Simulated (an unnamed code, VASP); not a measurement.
**In2SbN: VASP beside the unnamed code**

```
In Sb N
1.0
     3.86052    0.00000    0.00000
     0.00000    3.86052    0.00000
     0.00000    0.00000    6.61682
In Sb N
2 1 1
Direct
  0.00000 0.50000 0.32837
  0.50000 0.00000 0.67163
  0.00000 0.00000 0.00000
  0.50000 0.50000 0.50000
```

Change from the starting cell: species swapped into the AlInSb2 type (P-4m2, No. 115).

Alike in both runs: functional PBE; k mesh 6 × 6 × 4; occupations gaussian, width 0.1 eV; no spin polarisation.

The unnamed code relaxed the structure, and its values are those at the end. VASP's run is a single point on that final structure, the one shown.

```csv
,VASP,unnamed code
version,VASP 6.6.1,unnamed code
potentials or method,"VASP PAW PBE potentials, release 64 (In_d, Sb, N)","scalar-relativistic, plane waves, PAW"
plane-wave cutoff (eV),520,420
valence electrons in the cell,36,46
```

|  | VASP | unnamed code | unnamed code less VASP |
| --- | --- | --- | --- |
| gap on the k mesh at the Fermi level (eV) | none | none | - |
| pressure (GPa) | 0.2 | 0.2 | -0.04 |
| rms of the force components (eV/Å) | 0.011 | 0.005 | -0.0061 |

A gap of «none» marks a metal or a gap that the smearing closes. The functional is the same, so the differences come from potentials, cutoffs and numerics. VASP's potentials hold 36 valence electrons a cell and the unnamed code's 46, so a difference there can come from the potentials and not from the codes.

Spin-orbit coupling is off throughout.

Time and hardware:

- unnamed code: 120 s of wall time on 1 thread of an Intel Xeon at 2.5 GHz (Skylake/Cascade Lake), started by `dft run input.yaml --threads 1 --pin off --max-ram 2560MiB --backend cpu --events-out ev --progress --plain --runs-dir out`.

Each run was timed once on a host shared with other jobs, which can slow it. The unnamed code's time covers its whole relaxation, of 7 steps. The unnamed code was a development build.
